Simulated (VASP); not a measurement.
# Cr (Pm-3m) in VASP: further runs, part 2 of 2

VASP 6.6.1. Earlier steps stand in the parts before.

## (4) Single point, PBE

This run uses another cell than the first one, of 13.31 Å³/atom, 1.020 times its volume.

File INCAR:

```
SYSTEM = Cr
PREC     = Accurate       ! precision mode
ENCUT    = 500            ! plane-wave cutoff, eV
EDIFF    = 1E-6           ! SCF threshold, eV
ISMEAR   = -1             ! smearing method
SIGMA    = 0.06122561905347299 ! smearing width, eV
LREAL    = .FALSE.        ! projectors in reciprocal space
LASPH    = .TRUE.         ! aspherical terms in the spheres
NELM     = 120            ! most SCF steps
ALGO     = Normal         ! electronic algorithm
ISIF     = 2              ! what is computed and relaxed
LWAVE    = .FALSE.        ! write WAVECAR
LCHARG   = .FALSE.        ! write CHGCAR
GGA      = PE             ! functional
NBANDS   = 12             ! bands
GGA_COMPAT= .FALSE.
```

File KPOINTS:

```
regular mesh
0
G
  16 16 16
  0 0 0
```

File POSCAR:

```
Cr
1.0
    2.3700129015      0.0000000000      0.0000000000
    0.0000000000      2.3700129015      0.0000000000
    0.0000000000      0.0000000000      2.3700129015
Cr
1
Direct
    0.0000000000      0.0000000000      0.0000000000
```

Potentials or basis: VASP PAW PBE potentials, release 64 (Cr_pv).

Started as:

```bash
$ cat potpaw_PBE.64/Cr_pv/POTCAR > POTCAR
$ mpirun -np 1 vasp_std > vasp.out
```

OUTCAR:

```text
SYSTEM = Cr
   PREC = Accurate
   ENCUT = 500
   EDIFF = 1E-6
   ISMEAR = -1
   LREAL = .FALSE.
   LASPH = .TRUE.
   NELM = 120
   ISIF = 2
   GGA = PE

 ion  position               nearest neighbor table
   1  0.000  0.000  0.000-

  LATTYP: Found a simple cubic cell.
 ALAT       =     2.3700129015

  Lattice vectors:

 A1 = (   2.3700129015,   0.0000000000,   0.0000000000)
 A2 = (   0.0000000000,   2.3700129015,   0.0000000000)
 A3 = (   0.0000000000,   0.0000000000,   2.3700129015)

Analysis of symmetry for initial positions (statically):
=====================================================================
 Subroutine PRICEL returns:
 Original cell was already a primitive cell.

 Routine SETGRP: Setting up the symmetry group for a
 simple cubic supercell.

 Subroutine GETGRP returns: Found 48 space group operations
[... 9 lines left out ...]

 Routine SETGRP: Setting up the symmetry group for a
 simple cubic supercell.

 Subroutine GETGRP returns: Found 48 space group operations
[... 11 lines left out ...]
                                     Primitive cell

  volume of cell :      13.3123

  direct lattice vectors                    reciprocal lattice vectors
     2.370012901  0.000000000  0.000000000     0.421938631  0.000000000  0.000000000
     0.000000000  2.370012901  0.000000000     0.000000000  0.421938631  0.000000000
     0.000000000  0.000000000  2.370012901     0.000000000  0.000000000  0.421938631

  length of vectors
     2.370012901  2.370012901  2.370012901     0.421938631  0.421938631  0.421938631

  position of ions in fractional coordinates (direct lattice)
     0.000000000  0.000000000  0.000000000

  ion indices of the primitive-cell ions
   primitive index   ion index
                 1           1

----------------------------------------------------------------------------------------

 KPOINTS: regular mesh

Automatic generation of k-mesh.
 Grid dimensions read from file:
 generate k-points for:   16   16   16

 Generating k-lattice:

  Cartesian coordinates                     Fractional coordinates (reciprocal lattice)
     0.026371164  0.000000000  0.000000000     0.062500000  0.000000000  0.000000000
     0.000000000  0.026371164  0.000000000     0.000000000  0.062500000  0.000000000
     0.000000000  0.000000000  0.026371164     0.000000000  0.000000000  0.062500000

  Length of vectors
     0.026371164  0.026371164  0.026371164

  Shift w.r.t. Gamma in fractional coordinates (k-lattice)
     0.000000000  0.000000000  0.000000000

 Subroutine IBZKPT returns following result:
 ===========================================

 Found    165 irreducible k-points:

 Following reciprocal coordinates:
            Coordinates               Weight
  0.000000  0.000000  0.000000      1.000000
  0.062500  0.000000  0.000000      6.000000
  0.125000  0.000000  0.000000      6.000000
  0.187500  0.000000  0.000000      6.000000
  0.250000  0.000000  0.000000      6.000000
  0.312500  0.000000  0.000000      6.000000
[... 16 lines left out ...]
  0.437500  0.125000  0.000000     24.000000
  0.500000  0.125000  0.000000     12.000000
 [... further k-points ...]
   k-points           NKPTS =    165   k-points in BZ     NKDIM =    165   number of bands    NBANDS=     12
   number of dos      NEDOS =    301   number of ions     NIONS =      1
   total plane-waves  NPLWV =   5832
   dimension x,y,z NGX =    18 NGY =   18 NGZ =   18
   dimension x,y,z NGXF=    36 NGYF=   36 NGZF=   36
   ions per type =               1
   NGX,Y,Z   is equivalent  to a cutoff of  12.63, 12.63, 12.63 a.u.
   NGXF,Y,Z  is equivalent  to a cutoff of  25.25, 25.25, 25.25 a.u.
 SYSTEM =  Cr
   PREC   = accura    normal or accurate (medium, high low for compatibility)
   ISTART =      0    job   : 0-new  1-cont  2-samecut
   ICHARG =      2    charge: 1-file 2-atom 10-const
   ISPIN  =      1    spin polarized calculation?
   LNONCOLLINEAR =      F non collinear calculations
   LSORBIT =      F    spin-orbit coupling
   LASPH  =      T    aspherical Exc in radial PAW
   ENCUT  =  500.0 eV  36.75 Ry    6.06 a.u.   4.32  4.32  4.32*2*pi/ulx,y,z
   NELM   =    120;   NELMIN=  2; NELMDL= -5     # of ELM steps
   EDIFF  = 0.1E-05   stopping-criterion for ELM
   LREAL  =      F    real-space projection
   EDIFFG = 0.1E-04   stopping-criterion for IOM
   NSW    =      0    number of steps for IOM
   IBRION =     -1    ionic relax: 0-MD 1-quasi-New 2-CG
   NFREE  =      0    steps in history (QN), initial steepest desc. (CG)
   ISIF   =      2    stress and relaxation
   ISYM   =      2    0-nonsym 1-usesym 2-fastsym
   POTIM  = 0.5000    time-step for ionic-motion
   TEBEG  =    0.0;   TEEND  =   0.0 temperature during run
   PSTRESS=    0.0 pullay stress
   NELECT =      12.0000    total number of electrons
   NUPDOWN=      -1.0000    fix difference up-down
   EMIN   =  10.00;   EMAX   =-10.00  energy-range for DOS
   EFERMI =   0.00;   METHOD = LEGACY
   ISMEAR =    -1;   SIGMA  =   0.06  broadening in eV -4-tet -1-fermi 0-gaus
   EFERMI_NEDOS =   21; number of points for ismear=-14 and -15
   IALGO  =     38    algorithm
   IMIX   =      4    mixing-type and parameters
     AMIX     =   0.40;   BMIX     =  1.00
     AMIX_MAG =   1.60;   BMIX_MAG =  1.00
  volume/ion in A,a.u.               =      13.31        89.84
  Fermi-wavevector in a.u.,A,eV,Ry     =   1.581434  2.988478 34.027287  2.500935
  Thomas-Fermi vector in A             =   2.681510
   LORBIT       =      0    0 simple, 1 ext, 2 COOP (PROOUT), +10 PAW based schemes
   GGA     = PE    functional components
   LHFCALC =     F    Hartree Fock is set to
   AEXX    =    0.0000 exact exchange contribution
   IVDW    =     0    specifies the selected vdW correction
   LEPSILON=     F    determine dielectric tensor
   LRPA    =     F    only Hartree local field effects (RPA)
 non-spin polarized calculation
  energy-cutoff  :      500.00
  volume of cell :       13.31
 maximum number of plane-waves:       356
 NGX is ok and might be reduce to    18
   NGX =  9   NGY =  9   NGZ =  9

 number of electron      12.0000023 magnetization

 Free energy of the ion-electron system (eV)
  ---------------------------------------------------
  ext. energy  EPLUGINS =         0.00000000
  ---------------------------------------------------
  free energy    TOTEN  =        -8.49882238 eV

  energy without entropy =       -8.48191048  energy(sigma->0) =       -8.49036643

 E-fermi :   9.1463     XC(G=0): -12.7406

 val. band max:        9.1436557316   @ k =   0.3125   0.3125   0.1250
 cond. band min:       9.1464207800   @ k =   0.4375   0.2500   0.2500
 fundamental gap:      0.0027650484
 Fermi energy:         9.1463250675

 k-point     1 :       0.0000    0.0000    0.0000
  band No.  band energies     occupation
      1     -33.4208      2.00000
      2     -33.4208      2.00000
      3     -33.4208      2.00000
      4       1.9531      2.00000
      5       6.1401      2.00000
      6       6.1401      2.00000
      7      11.4893      0.00000
      8      11.4893      0.00000
      9      11.4893      0.00000
     10      16.6462      0.00000
     11      28.2661      0.00000
     12      28.2661      0.00000

 k-point     2 :       0.0625    0.0000    0.0000
  band No.  band energies     occupation
      1     -33.4571      2.00000
      2     -33.4178      2.00000
      3     -33.4178      2.00000
      4       2.0741      2.00000
      5       6.1658      2.00000
      6       6.2247      2.00000
      7      11.4082      0.00000
      8      11.4082      0.00000
      9      11.4956      0.00000
     10      16.6462      0.00000
     11      27.1124      0.00000
     12      28.4492      0.00000
[... 301 lines left out ...]
 k-point    23 :       0.4375    0.1250    0.0000
  band No.  band energies     occupation
      1     -34.2836      2.00000
      2     -33.4736      2.00000
      3     -33.3315      2.00000
      4       6.2089      2.00000
      5       7.1243      2.00000
      6       7.6519      2.00000
      7       9.7648      0.00008
      8      10.6485      0.00000
      9      11.3877      0.00000
     10      16.4466      0.00000
     11      16.6811      0.00000
     12      28.6923      0.00000

 k-point    24 :       0.5000    0.1250    0.0000
  band No.  band energies     occupation
      1     -34.3169      2.00000
      2     -33.4702      2.00000
      3     -33.3284      2.00000
      4       6.5156      2.00000
      5       7.2528      2.00000
      6       7.3873      2.00000
      7       9.7046      0.00022
      8      10.8352      0.00000
      9      11.3955      0.00000
     10      16.0447      0.00000
     11      16.6586      0.00000
     12      28.8454      0.00000

 [... further k-points ...]

------------------------ aborting loop because EDIFF is reached ----------------------------------------

  FORCE on cell =-STRESS in cart. coord.  units (eV):
  Direction    XX          YY          ZZ          XY          YZ          ZX
  --------------------------------------------------------------------------------------
  -------------------------------------------------------------------------------------
  Total       -0.5745603     -0.5745603     -0.5745603     -0.0000000     -0.0000000      0.0000000
  in kB      -69.1503056    -69.1503056    -69.1503056     -0.0000000     -0.0000000      0.0000000
  external PRESSURE =     -69.1503056 kB  Pullay stress =       0.0000000 kB

 VOLUME and BASIS-vectors are now :
 -----------------------------------------------------------------------------
  energy-cutoff  :      500.00
  volume of cell :       13.31
      direct lattice vectors                 reciprocal lattice vectors
     2.370012901  0.000000000  0.000000000     0.421938631  0.000000000  0.000000000
     0.000000000  2.370012901  0.000000000     0.000000000  0.421938631  0.000000000
     0.000000000  0.000000000  2.370012901     0.000000000  0.000000000  0.421938631

 POSITION                                       TOTAL-FORCE (eV/Angst)
 -----------------------------------------------------------------------------------
      0.00000      0.00000      0.00000         0.000000      0.000000      0.000000
 -----------------------------------------------------------------------------------
    total drift:                               -0.000000      0.000000      0.000000

  FREE ENERGIE OF THE ION-ELECTRON SYSTEM (eV)
  ---------------------------------------------------
  free  energy   TOTEN  =        -8.4988223810 eV

  energy  without entropy=       -8.4819104833  energy(sigma->0) =       -8.49036643
```

Wall time 25 s (1 thread of Intel Xeon 8259CL, shared host); peak memory 0.14 GiB.

Results:

```yaml
Free_energy: -8.4988 eV
Pressure: -6.9 GPa
Band_gap_on_the_k_mesh: zero (band 6 reaches 10.16 eV, above the bottom of band 7 at 8.53 eV)
```

Caveat: the run has no spin polarisation.

## (5) Single point, PBE

This run uses another cell than the first one, of 13.57 Å³/atom, 1.039 times its volume.

File INCAR:

```
SYSTEM = Cr
ALGO = Normal ; EDIFF = 1E-6
ENCUT = 500 ; GGA = PE
GGA_COMPAT = .False. ; ISIF = 2
ISMEAR = -1 ; LASPH = .True.
LCHARG = .False. ; LREAL = .False.
LWAVE = .False. ; NBANDS = 12
NELM = 120 ; PREC = Accurate
SIGMA = 0.06122561905347299
```

File KPOINTS:

```
k-points
0
Gamma
  16 16 16
  0 0 0
```

File POSCAR:

```
Cr
1.0
    2.3851089321      0.0000000000      0.0000000000
    0.0000000000      2.3851089321      0.0000000000
    0.0000000000      0.0000000000      2.3851089321
Cr
1
Direct
    0.0000000000      0.0000000000      0.0000000000
```

Started as:

```bash
$ cat potpaw_PBE.64/Cr_pv/POTCAR > POTCAR
$ mpirun -np 1 vasp_std > vasp.out
```

Wall time 26 s (1 thread of Intel Xeon 8259CL, shared host); peak memory 0.14 GiB.

Results (log left out):

```yaml
Free_energy: -8.4857 eV
Pressure: -9.9 GPa
Band_gap_on_the_k_mesh: zero (band 6 reaches 9.90 eV, above the bottom of band 7 at 8.31 eV)
```

Levels at points of the mesh, in eV from the Fermi level:
| k point | band 3 | band 4 | band 5 | band 6 | band 7 | band 8 | band 9 | band 10 |
| --- | --- | --- | --- | --- | --- | --- | --- | --- |
| (0.00, 0.00, 0.00) | -42.59 | -7.12 | -2.93 | -2.93 | 2.28 | 2.28 | 2.28 | 7.48 |
| (0.50, 0.00, 0.00) | -42.52 | -2.99 | -2.23 | -0.67 | 0.49 | 0.49 | 2.44 | 6.74 |
| (0.50, 0.50, 0.00) | -42.44 | -4.16 | -1.59 | 0.88 | 0.88 | 3.44 | 5.85 | 5.85 |
| (0.50, 0.50, 0.50) | -43.22 | -2.66 | -2.66 | -2.66 | 3.54 | 3.54 | 7.48 | 11.09 |

Caveat: the run has no spin polarisation.

## (6) Single point, PBE

This run uses another cell than the first one, of 13.57 Å³/atom, 1.039 times its volume.

File INCAR:

```
ALGO     = Normal         # electronic algorithm
EDIFF    = 1E-6           # SCF threshold, eV
ENCUT    = 500            # plane-wave cutoff, eV
GGA      = PE             # functional
GGA_COMPAT= F            
ISIF     = 2              # what is computed and relaxed
ISMEAR   = -1             # smearing method
LASPH    = T              # aspherical terms in the spheres
LCHARG   = T              # write CHGCAR
LELF     = T              # ELF
LREAL    = F              # projectors in reciprocal space
LVHAR    = T            
LWAVE    = F              # write WAVECAR
NBANDS   = 12             # bands
NELM     = 120            # most SCF steps
PREC     = Accurate       # precision mode
SIGMA    = 0.06122561905347299 # smearing width, eV
```

File KPOINTS:

```
k-points
0
Gamma
  16 16 16
```

POSCAR is that of step 5.

Potentials or basis: VASP PAW PBE potentials, release 64 (Cr_pv).

Started as:

```bash
$ cat potpaw_PBE.64/Cr_pv/POTCAR > POTCAR
$ mpirun -np 1 vasp_std > vasp.out
```

It took 26 s on 1 thread of Intel Xeon 8259CL, shared host; peak memory 0.13 GiB.

It converged, with:

```yaml
Free_energy: -8.4857 eV
Pressure: -9.9 GPa
Band_gap_on_the_k_mesh: zero (band 6 reaches 9.90 eV, above the bottom of band 7 at 8.31 eV)
```

Levels at points of the mesh, in eV from the Fermi level:
```csv
k point,band 4,band 5,band 6,band 7,band 8,band 9
"(0.00, 0.00, 0.00)",-7.12,-2.93,-2.93,2.28,2.28,2.28
"(0.50, 0.00, 0.00)",-2.99,-2.23,-0.67,0.49,0.49,2.44
"(0.50, 0.50, 0.00)",-4.16,-1.59,0.88,0.88,3.44,5.85
"(0.50, 0.50, 0.50)",-2.66,-2.66,-2.66,3.54,3.54,7.48
```

Caveat: the run has no spin polarisation.

## (7) Summary

| cell | gap on the mesh (eV) | pressure (GPa) |
| --- | --- | --- |
| a = 2.355 Å, 1 atom | none | -3.6 |
| a = 2.370 Å, 1 atom | none | -6.9 |
| a = 2.385 Å, 1 atom | none | -9.9 |

Alike in all rows: task single point; level PBE; potentials or basis VASP PAW PBE potentials, release 64 (Cr_pv); no spin polarisation; k mesh 16 × 16 × 16; cutoff (eV) 500; smearing fermi-dirac 0.0612256 eV.

Caveats: the run has no spin polarisation.

Absolute energies hang on the potentials; compare differences alone.
